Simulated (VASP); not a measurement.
Input of a VASP 6.6.1 run:

File INCAR:

```
PREC = Accurate
ENCUT = 600
EDIFF = 1E-6
ISMEAR = 0
SIGMA = 0.01
LREAL = F
LASPH = T
NELM = 120
ALGO = Normal
ISIF = 2
LWAVE = F
LCHARG = F
GGA = PE
NBANDS = 17
GGA_COMPAT = F
```

File KPOINTS:

```
Automatic mesh
0
Gamma
  8 8 8
```

POSCAR

```
MgCdS
1.0
    4.5465214602      0.0000000000      0.0000000000
    0.0000000000      4.5465214602      0.0000000000
    0.0000000000      0.0000000000      4.5493498236
Mg Cd S
1 1 1
Direct
    0.5000000000      0.5000000000      0.5000000000
    0.0000000000      0.0000000000      0.5000000000
    0.5000000000      0.5000000000      0.0000000000
```

Potentials or basis: VASP PAW PBE potentials, release 64 (Mg, Cd, S).

Run with:

```console
$ cat potpaw_PBE.64/Mg/POTCAR potpaw_PBE.64/Cd/POTCAR potpaw_PBE.64/S/POTCAR > POTCAR
$ mpirun -np 1 vasp_std > vasp.out
```

What does it give for the pressure?

-0.1 GPa.

Estimate the band gap on the k mesh.

0.06 eV (least direct gap 0.07 eV).

A k mesh can miss the band edges.

Time and hardware: the PBE single point behind this (3 atoms in its input) took 2.3 min of wall time on one MPI rank of Intel Xeon 8259CL. The host was shared, so the time is rough.
